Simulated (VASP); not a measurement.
A run of VASP 6.6.1 is set up as follows.

INCAR

```
PREC = Accurate ; ENCUT = 520
EDIFF = 1E-6 ; ISMEAR = 0
SIGMA = 0.1 ; LREAL = False
LASPH = True ; NELM = 80
ALGO = Normal ; ISIF = 2
LWAVE = False ; LCHARG = False
LDIPOL = True ; IDIPOL = 3
DIPOL = 0.5 0.5 0.500 ; GGA = PE
IVDW = 12 ; NBANDS = 66
```

The input KPOINTS:

```
regular mesh
0
Gamma
  8 8 1
```

File POSCAR:

```
Cu
1.0
    3.5633715692      0.0000000000      0.0000000000
    0.0000000000      3.5633715692      0.0000000000
    0.0000000000      0.0000000000     24.1267431384
Cu
10
Direct
    0.0000000000      0.5000000000      0.3523061505
    0.5000000000      0.0000000000      0.3523061505
    0.5000000000      0.5000000000      0.4261530753
    0.0000000000      0.0000000000      0.4261530753
    0.0000000000      0.5000000000      0.5004437148
    0.5000000000      0.0000000000      0.5004437148
    0.5000000000      0.5000000000      0.5747922818
    0.0000000000      0.0000000000      0.5747922818
    0.0000000000      0.5000000000      0.6476397547
    0.5000000000      0.0000000000      0.6476397547
```

Potentials or basis: VASP PAW PBE potentials, release 64 (Cu).

The run is started by

```bash
$ cat potpaw_PBE.64/Cu/POTCAR > POTCAR
$ mpirun -np 1 vasp_std > vasp.out
```

Task: Estimate the largest force.

Result: 0.103 eV/Å.

Task: What does it give for the dispersion energy per atom?

Result: -0.456 eV.

Forces on the atoms (eV/Å):
```
Cu   0.000  0.000  0.081
Cu   0.000  0.000  0.081
Cu   0.000  0.000 -0.103
Cu   0.000  0.000 -0.103
Cu   0.000  0.000 -0.001
Cu   0.000  0.000 -0.001
Cu   0.000  0.000 -0.004
Cu   0.000  0.000 -0.004
Cu   0.000  0.000  0.027
Cu   0.000  0.000  0.027
```

The PBE+D3(BJ) single point behind this (10 atoms in its input) took 7.9 min of wall time on one MPI rank of Intel Xeon 6975P-C (Granite Rapids). The host was shared with other jobs.
